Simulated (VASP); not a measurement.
Set up this calculation in VASP 6.6.1, as the native input.

| Item | Value |
| --- | --- |
| Task | single point |
| Functional | PBE |
| Dispersion | D3(BJ) |
| Potentials or basis | VASP PAW PBE potentials, release 64 (Ga_d, N) |
| Cutoff | 520 eV |
| k mesh | 12 × 12 × 1 |
| Occupations | gaussian, width 0.02 eV |
| Spin | no spin polarisation |
| Dipole correction | yes |
| Further INCAR settings | ALGO = Normal; EDIFF = 1e-06; NBANDS = 16; NELMDL = -8 |

The structure of GaN lies in POSCAR:

```
GaN
1.0
    3.3370000000      0.0000000000      0.0000000000
   -1.6685000000      2.8899267724      0.0000000000
    0.0000000000      0.0000000000     28.0000000000
Ga N
1 1
Direct
    0.3333333333      0.6666666667      0.5076607143
    0.6666666667      0.3333333333      0.4923392857
```

One way to write it, as run:

INCAR

```
PREC     = Accurate       # precision mode
ENCUT    = 520            # plane-wave cutoff, eV
EDIFF    = 1E-6           # SCF threshold, eV
ISMEAR   = 0              # smearing method
SIGMA    = 0.02           # smearing width, eV
LREAL    = False          # projectors in reciprocal space
LASPH    = True           # aspherical terms in the spheres
NELM     = 120            # most SCF steps
ALGO     = Normal         # electronic algorithm
ISIF     = 2              # what is computed and relaxed
LWAVE    = False          # write WAVECAR
LCHARG   = False          # write CHGCAR
LDIPOL   = True         
IDIPOL   = 3            
DIPOL    = 0.5 0.5 0.500
GGA      = PE             # functional
IVDW     = 12             # dispersion correction
NBANDS   = 16             # bands
GGA_COMPAT= False        
NELMDL   = -8
```

KPOINTS

```
Automatic mesh
0
Gamma
  12 12 1
```

Potentials or basis: VASP PAW PBE potentials, release 64 (Ga_d, N).

Run with:

```sh
$ cat potpaw_PBE.64/Ga_d/POTCAR potpaw_PBE.64/N/POTCAR > POTCAR
$ mpirun -np 1 vasp_std > vasp.out
```

It gave:

* Largest force: 1.809 eV/Å
* Band gap on the k mesh: 1.57 eV (least direct gap 1.73 eV)
* Dispersion energy per atom: -0.081 eV

Wall time 2.8 min on 1 thread of Intel(R) Xeon(R) Processor (Emerald Rapids) (shared host), peak memory 0.46 GiB.
